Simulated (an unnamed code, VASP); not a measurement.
## Two plane-wave programs on CaF2

```xyz
3
Lattice="0.0000 2.6628 2.6628 2.6628 0.0000 2.6628 2.6628 2.6628 0.0000" Properties=species:S:1:pos:R:3 pbc="T T T"
Ca    0.0000    0.0000    0.0000
F     1.3314    1.3314    1.3314
F     3.9941    3.9941    3.9941
```

Alike in both runs: functional LDA; k mesh 8 × 8 × 8; no spin polarisation.

The unnamed code relaxed the structure, and its values are those at the end. VASP's run is a single point on that final structure, the one shown.

|  | VASP | unnamed code |
| --- | --- | --- |
| version | VASP 6.6.1 | unnamed code |
| potentials or method | VASP PAW LDA potentials, release 64 (Ca_sv, F), cutoff 600 eV | scalar-relativistic, plane waves, PAW |
| occupations | gaussian, width 0.01 eV | fixed |
| valence electrons in the cell | 24 | 24 |

The unnamed code gave:

| Property | Result |
| --- | --- |
| gap on the k mesh at the Fermi level (eV) | 7.38 |
| least direct gap on the mesh (eV) | 7.65 |
| pressure (GPa) | 0.0 |

**Question.** Estimate VASP's values.

**Answer.** gap on the k mesh at the Fermi level (eV): 7.36; least direct gap on the mesh (eV): 7.63; pressure (GPa): 0.5.

LDA's correlation is that of Perdew and Zunger in VASP and of Perdew and Wang (1992) in the unnamed code.

How long it took:

- unnamed code: 0.82 s of wall time on 4 threads of an AMD EPYC 7R43 (Zen 3), started by `dft run input.yaml --threads 4 --pin off --max-ram 10240MiB --backend cpu --events-out ev --progress --plain --runs-dir out`.

Each time is that of a single run on a shared host, so it is rough. The unnamed code's time covers its whole relaxation, of 2 steps. The unnamed code was a development build. These times show the scale of the cost.
